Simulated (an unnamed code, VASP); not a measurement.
Ta2Ru: VASP beside the unnamed code

```xyz
6
Lattice="2.8578 0.0000 0.0000 1.0478 5.4177 0.0000 0.9686 1.3735 6.5020" Properties=species:S:1:pos:R:3 pbc="T T T"
Ta    2.9298    4.0833    4.3582
Ta    0.9666    1.3651    4.4721
Ta    1.9445    2.7079    2.1439
Ta    3.9077    5.4261    2.0300
Ru    1.1204    1.4359    0.0064
Ru    3.7540    5.3553    6.4957
```

Change from the starting cell: the structure that the rattled cell fell into.

Alike in both runs: task single point; functional PBE; k mesh 6 × 4 × 4; occupations gaussian, width 0.1 eV; collinear spin.

|  | VASP | unnamed code |
| --- | --- | --- |
| version | VASP 6.6.1 | unnamed code |
| potentials or method | VASP PAW PBE potentials, release 64 (Ta_pv, Ru_pv), cutoff 520 eV | scalar-relativistic, plane waves, PAW |
| valence electrons in the cell | 72 | 84 |

|  | VASP | unnamed code | unnamed code less VASP |
| --- | --- | --- | --- |
| gap on the k mesh at the Fermi level (eV) | none | none | - |
| pressure (GPa) | -0.1 | -0.2 | -0.10 |
| traceless stress, the component that is largest in VASP (GPa) | 0.08 | 0.06 | -0.017 |
| rms of the force components (eV/Å) | 0.009 | 0.009 | -0.0001 |
| net moment per atom (μB) | 0.00 | 0.00 | 0.000 |

Atom by atom the forces differ by 0.004 eV/Å (rms over components). A gap of «none» marks a metal or a gap that the smearing closes. The functional is the same, so the differences come from potentials, cutoffs and numerics. VASP's potentials hold 72 valence electrons a cell and the unnamed code's 84, so a difference there can come from the potentials and not from the codes. The unnamed code's warnings: seeded moment not kept.

The k mesh is coarse, so the values compare programs but aren't converged. Neither program's run includes spin-orbit coupling.

How long it took:

|  | VASP | unnamed code |
| --- | --- | --- |
| wall time | not given | 118 s |
| run on | 1 core | 1 thread |
| processor | virtual AMD Turin | Intel Xeon at 2.5 GHz (Skylake/Cascade Lake) |
| launch command | `mpirun -np 1 vasp_std > vasp.out` | `dft run input.yaml --threads 1 --pin off --max-ram 2560MiB --backend cpu --events-out ev --progress --plain --runs-dir out` |

Each run was timed once on a host shared with other jobs, which can slow it. A time includes anything else that the run computed. The unnamed code was a development build. These times show the scale of the cost.
